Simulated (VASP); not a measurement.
# Ti3Si in VASP: single point with PBE

Aim: the single point of Ti3Si with PBE.

Program: VASP 6.6.1. These are calculated values, not measurements. Logs are shortened: lines on timing, memory, paths and dates and some standing lists are left out, and cuts for length are marked.

### Step 1. The cell of the first run

The cell holds a slab with vacuum, 4 atoms: a = 2.908 Å, b = 2.908 Å, c = 19.994 Å, α = 90.00°, β = 90.00°, γ = 120.00°.

### Step 2. Single point, PBE

Contents of INCAR:

```
  PREC = Accurate
  ENCUT = 400
  EDIFF = 1E-6
  ISMEAR = 0
  SIGMA = 0.1
  LREAL = F
  LASPH = T
  NELM = 120
  ALGO = Normal
  ISIF = 2
  LWAVE = F
  LCHARG = T
  LDIPOL = T
  IDIPOL = 3
  DIPOL = 0.5 0.5 0.370
  GGA = PE
  LELF = T
  LVHAR = T
  LVACPOTAV = T
  NBANDS = 28
  GGA_COMPAT = F
  NELMDL = -8
```

Contents of KPOINTS:

```
regular mesh
0
Gamma
  9 9 1
```

Contents of POSCAR:

```
Ti3Si
1.0
    2.9075446922      0.0000000000      0.0000000000
   -1.4537723461      2.5180075661      0.0000000000
    0.0000000000      0.0000000000     19.9935258017
Ti Si
3 1
Direct
    0.6666666667      0.3333333334      0.2000647629
    0.3333333333      0.6666666666      0.3124429303
    0.0000000000      0.0000000000      0.4248138065
    0.3333333333      0.1666666667      0.5444501501
```

Potentials or basis: VASP PAW PBE potentials, release 64 (Ti_sv, Si).

Started as:

```
> cat potpaw_PBE.64/Ti_sv/POTCAR potpaw_PBE.64/Si/POTCAR > POTCAR
> mpirun -np 1 vasp_std > vasp.out
```

OUTCAR:

```text
PREC = Accurate
   ENCUT = 400
   EDIFF = 1E-6
   ISMEAR = 0
   LREAL = F
   LASPH = T
   NELM = 120
   ISIF = 2
   GGA = PE
   NELMDL = -8

 ion  position               nearest neighbor table
   1  0.667  0.333  0.200-   2 2.80   2 2.80   2 2.80
   2  0.333  0.667  0.312-   3 2.80   3 2.80   3 2.80   1 2.80   1 2.80   1 2.80
   3  0.000  0.000  0.425-   4 2.53   2 2.80   2 2.80   2 2.80
   4  0.333  0.167  0.544-   3 2.53

  LATTYP: Found a hexagonal cell.
 ALAT       =     2.9075446922
 C/A-ratio  =     6.8764293995

  Lattice vectors:

 A1 = (   2.9075446922,   0.0000000000,   0.0000000000)
 A2 = (  -1.4537723461,   2.5180075661,   0.0000000000)
 A3 = (   0.0000000000,   0.0000000000,  19.9935258017)

Analysis of symmetry for initial positions (statically):
=====================================================================
 Subroutine PRICEL returns:
 Original cell was already a primitive cell.

 Routine SETGRP: Setting up the symmetry group for a
 hexagonal supercell.

 Subroutine GETGRP returns: Found  2 space group operations
 (whereof  2 operations were pure point group operations)
 out of a pool of 24 trial point group operations.

The static configuration has the point symmetry C_1h.

Analysis of symmetry for dynamics (positions and initial velocities):
=====================================================================
 Subroutine PRICEL returns:
 Original cell was already a primitive cell.

 Routine SETGRP: Setting up the symmetry group for a
 hexagonal supercell.

 Subroutine GETGRP returns: Found  2 space group operations
 (whereof  2 operations were pure point group operations)
 out of a pool of 24 trial point group operations.

The dynamic configuration has the point symmetry C_1h.

 Subroutine INISYM returns: Found  2 space group operations
 (whereof  2 operations are pure point group operations),
 and found     1 'primitive' translations

----------------------------------------------------------------------------------------

                                     Primitive cell

  volume of cell :     146.3770

  direct lattice vectors                    reciprocal lattice vectors
     2.907544692  0.000000000  0.000000000     0.343932804  0.198569697  0.000000000
    -1.453772346  2.518007566  0.000000000     0.000000000  0.397139394  0.000000000
     0.000000000  0.000000000 19.993525802     0.000000000  0.000000000  0.050016191

  length of vectors
     2.907544692  2.907544692 19.993525802     0.397139394  0.397139394  0.050016191

  position of ions in fractional coordinates (direct lattice)
     0.666666667  0.333333333  0.200064763
     0.333333333  0.666666667  0.312442930
     0.000000000  0.000000000  0.424813806
     0.333333333  0.166666667  0.544450150

  ion indices of the primitive-cell ions
   primitive index   ion index
                 1           1
                 2           2
                 3           3
                 4           4

----------------------------------------------------------------------------------------

 KPOINTS: regular mesh

Automatic generation of k-mesh.
 Grid dimensions read from file:
 generate k-points for:    9    9    1

 Generating k-lattice:

  Cartesian coordinates                     Fractional coordinates (reciprocal lattice)
     0.038214756  0.022063300  0.000000000     0.111111111  0.000000000  0.000000000
     0.000000000  0.044126599  0.000000000     0.000000000  0.111111111  0.000000000
     0.000000000  0.000000000  0.050016191     0.000000000  0.000000000  1.000000000

  Length of vectors
     0.044126599  0.044126599  0.050016191

  Shift w.r.t. Gamma in fractional coordinates (k-lattice)
     0.000000000  0.000000000  0.000000000

 Subroutine IBZKPT returns following result:
 ===========================================

 Found     25 irreducible k-points:

 Following reciprocal coordinates:
            Coordinates               Weight
  0.000000  0.000000  0.000000      1.000000
  0.111111 -0.000000  0.000000      2.000000
  0.000000  0.111111  0.000000      4.000000
  0.222222  0.000000  0.000000      2.000000
  0.000000  0.222222  0.000000      4.000000
  0.333333 -0.000000  0.000000      2.000000
[... 16 lines left out ...]
 -0.222222 -0.444444  0.000000      4.000000
  0.444444  0.333333  0.000000      4.000000
   k-points           NKPTS =     25   k-points in BZ     NKDIM =     25   number of bands    NBANDS=     28
   number of dos      NEDOS =    301   number of ions     NIONS =      4
   total plane-waves  NPLWV =  56000
   dimension x,y,z NGX =    20 NGY =   20 NGZ =  140
   dimension x,y,z NGXF=    40 NGYF=   40 NGZF=  280
   ions per type =               3   1
   NGX,Y,Z   is equivalent  to a cutoff of  11.44, 11.44, 11.64 a.u.
   NGXF,Y,Z  is equivalent  to a cutoff of  22.87, 22.87, 23.28 a.u.
 SYSTEM =  unknown system
   PREC   = accura    normal or accurate (medium, high low for compatibility)
   ISTART =      0    job   : 0-new  1-cont  2-samecut
   ICHARG =      2    charge: 1-file 2-atom 10-const
   ISPIN  =      1    spin polarized calculation?
   LNONCOLLINEAR =      F non collinear calculations
   LSORBIT =      F    spin-orbit coupling
   LASPH  =      T    aspherical Exc in radial PAW
   ENCUT  =  400.0 eV  29.40 Ry    5.42 a.u.   4.74  4.74 32.60*2*pi/ulx,y,z
   NELM   =    120;   NELMIN=  2; NELMDL= -8     # of ELM steps
   EDIFF  = 0.1E-05   stopping-criterion for ELM
   LREAL  =      F    real-space projection
   EDIFFG = 0.1E-04   stopping-criterion for IOM
   NSW    =      0    number of steps for IOM
   IBRION =     -1    ionic relax: 0-MD 1-quasi-New 2-CG
   NFREE  =      0    steps in history (QN), initial steepest desc. (CG)
   ISIF   =      2    stress and relaxation
   ISYM   =      2    0-nonsym 1-usesym 2-fastsym
   POTIM  = 0.5000    time-step for ionic-motion
   TEBEG  =    0.0;   TEEND  =   0.0 temperature during run
   PSTRESS=    0.0 pullay stress
   NELECT =      40.0000    total number of electrons
   NUPDOWN=      -1.0000    fix difference up-down
   EMIN   =  10.00;   EMAX   =-10.00  energy-range for DOS
   EFERMI =   0.00;   METHOD = LEGACY
   ISMEAR =     0;   SIGMA  =   0.10  broadening in eV -4-tet -1-fermi 0-gaus
   EFERMI_NEDOS =   21; number of points for ismear=-14 and -15
   IALGO  =     38    algorithm
   IMIX   =      4    mixing-type and parameters
     AMIX     =   0.40;   BMIX     =  1.00
     AMIX_MAG =   1.60;   BMIX_MAG =  1.00
  volume/ion in A,a.u.               =      36.59       246.95
  Fermi-wavevector in a.u.,A,eV,Ry     =   1.062357  2.007564 15.355573  1.128603
  Thomas-Fermi vector in A             =   2.197805
   LORBIT       =      0    0 simple, 1 ext, 2 COOP (PROOUT), +10 PAW based schemes
   GGA     = PE    functional components
   LHFCALC =     F    Hartree Fock is set to
   AEXX    =    0.0000 exact exchange contribution
   IVDW    =     0    specifies the selected vdW correction
   LEPSILON=     F    determine dielectric tensor
   LRPA    =     F    only Hartree local field effects (RPA)
 non-spin polarized calculation
 Gauss-broadening in eV      SIGMA  =   0.10
  energy-cutoff  :      400.00
  volume of cell :      146.38
 maximum number of plane-waves:      2670
   NGX =  9   NGY =  9   NGZ = 65

 dipolmoment           0.000000      0.000000     -0.008024 electrons x Angstroem

 number of electron      39.9999998 magnetization

 dipolmoment           0.000000      0.000000      0.016003 electrons x Angstroem

 Free energy of the ion-electron system (eV)
  ---------------------------------------------------
  ext. energy  EPLUGINS =         0.00000000
  ---------------------------------------------------
  free energy    TOTEN  =       -27.12376003 eV

  energy without entropy =      -27.09674712  energy(sigma->0) =      -27.11025358

 E-fermi :   1.4530     XC(G=0):  -6.1884

 val. band max:        1.4501886465   @ k =  -0.1111   0.3333   0.0000
 cond. band min:       1.4941983400   @ k =   0.2222   0.0000   0.0000
 fundamental gap:      0.0440096935
 Fermi energy:         1.4529603949

 k-point     1 :       0.0000    0.0000    0.0000
  band No.  band energies     occupation
      1     -55.3893      2.00000
      2     -55.2047      2.00000
      3     -55.1081      2.00000
      4     -31.8416      2.00000
      5     -31.5513      2.00000
      6     -31.3561      2.00000
[... 20 lines left out ...]
     27       3.8413      0.00000
     28       3.8492      0.00000

 k-point     2 :       0.1111   -0.0000    0.0000
  band No.  band energies     occupation
      1     -55.3789      2.00000
      2     -55.1933      2.00000
      3     -55.1015      2.00000
      4     -31.8219      2.00000
      5     -31.5536      2.00000
      6     -31.4130      2.00000
[... 20 lines left out ...]
     27       3.5832      0.00000
     28       3.6160      0.00000

 k-point     3 :       0.0000    0.1111    0.0000
  band No.  band energies     occupation
      1     -55.3789      2.00000
      2     -55.1933      2.00000
      3     -55.1016      2.00000
      4     -31.8219      2.00000
      5     -31.5539      2.00000
      6     -31.4153      2.00000
[... 20 lines left out ...]
     27       3.5646      0.00000
     28       3.6263      0.00000

 k-point     4 :       0.2222    0.0000    0.0000
  band No.  band energies     occupation
      1     -55.3522      2.00000
      2     -55.1634      2.00000
      3     -55.0853      2.00000
      4     -31.7770      2.00000
      5     -31.6054      2.00000
      6     -31.5238      2.00000
[... 20 lines left out ...]
     27       3.3484      0.00000
     28       3.5212      0.00000

 k-point     5 :       0.0000    0.2222    0.0000
  band No.  band energies     occupation
      1     -55.3522      2.00000
      2     -55.1634      2.00000
      3     -55.0853      2.00000
      4     -31.7768      2.00000
      5     -31.6083      2.00000
      6     -31.5251      2.00000
[... 20 lines left out ...]
     27       3.3509      0.00000
     28       3.5427      0.00000

 k-point     6 :       0.3333   -0.0000    0.0000
  band No.  band energies     occupation
      1     -55.3220      2.00000
      2     -55.1277      2.00000
      3     -55.0690      2.00000
      4     -31.7892      2.00000
      5     -31.7227      2.00000
      6     -31.5943      2.00000
[... 463 lines left out ...]
      5     -31.7057      2.00000
      6     -31.6314      2.00000
[... 20 lines left out ...]
     27       3.4902      0.00000
     28       3.7339      0.00000

 k-point    22 :       0.3333    0.2222    0.0000
  band No.  band energies     occupation
      1     -55.2934      2.00000
      2     -55.0890      2.00000
      3     -55.0581      2.00000
      4     -31.8187      2.00000
      5     -31.7166      2.00000
      6     -31.6498      2.00000
[... 20 lines left out ...]
     27       3.8329      0.00000
     28       4.0239      0.00000

 k-point    23 :      -0.2222   -0.4444    0.0000
  band No.  band energies     occupation
      1     -55.2934      2.00000
      2     -55.0889      2.00000
      3     -55.0582      2.00000
      4     -31.8217      2.00000
      5     -31.7203      2.00000
      6     -31.6559      2.00000
[... 20 lines left out ...]
     27       3.7043      0.00000
     28       4.0306      0.00000

 k-point    24 :       0.4444    0.3333    0.0000
  band No.  band energies     occupation
      1     -55.2934      2.00000
      2     -55.0889      2.00000
      3     -55.0582      2.00000
      4     -31.8206      2.00000
      5     -31.7191      2.00000
      6     -31.6520      2.00000
[... 20 lines left out ...]
     27       3.7306      0.00000
     28       4.0437      0.00000

 [... further k-points ...]

------------------------ aborting loop because EDIFF is reached ----------------------------------------

  FORCE on cell =-STRESS in cart. coord.  units (eV):
  Direction    XX          YY          ZZ          XY          YZ          ZX
  --------------------------------------------------------------------------------------
  -------------------------------------------------------------------------------------
  Total       -2.2063828     -2.1673502      0.4039833     -0.0338032      0.6669776      1.1552382
  in kB      -24.1500829    -23.7228495      4.4218213     -0.3699950      7.3004395     12.6447228
  external PRESSURE =     -14.4837037 kB  Pullay stress =       0.0000000 kB

 VOLUME and BASIS-vectors are now :
 -----------------------------------------------------------------------------
  energy-cutoff  :      400.00
  volume of cell :      146.38
      direct lattice vectors                 reciprocal lattice vectors
     2.907544692  0.000000000  0.000000000     0.343932804  0.198569697  0.000000000
    -1.453772346  2.518007566  0.000000000     0.000000000  0.397139394  0.000000000
     0.000000000  0.000000000 19.993525802     0.000000000  0.000000000  0.050016191

 POSITION                                       TOTAL-FORCE (eV/Angst)
 -----------------------------------------------------------------------------------
      1.45377      0.83934      4.00000        -0.008152     -0.004706      0.054841
     -0.00000      1.67867      6.24684         0.069549      0.040154     -0.420608
      0.00000      0.00000      8.49353        -0.594602     -0.343294      0.365493
      0.72689      0.41967     10.88548         0.533205      0.307846      0.000274
 -----------------------------------------------------------------------------------
    total drift:                               -0.000126     -0.000073     -0.000012

  FREE ENERGIE OF THE ION-ELECTRON SYSTEM (eV)
  ---------------------------------------------------
  free  energy   TOTEN  =       -27.1237600340 eV

  energy  without entropy=      -27.0967471224  energy(sigma->0) =      -27.11025358

 vacuum level on the upper side and lower side of the slab         6.381         5.985
```

Run time: 3.7 min. Hardware: 1 thread of Intel Xeon 8481C, shared host; peak memory 0.25 GiB.

What came out:

- Free energy: -27.1238 eV
- Largest force: 0.778 eV/Å
- Band gap on the k mesh: zero (bands 20 and 21 overlap by 0.96 eV)

Forces in eV/Å, atoms in the order of the input:
```
Ti  -0.008 -0.005  0.055
Ti   0.070  0.040 -0.421
Ti  -0.595 -0.343  0.365
Si   0.533  0.308  0.000
```

The gap in the log of VASP goes by the Fermi energy; the results here count the filled bands.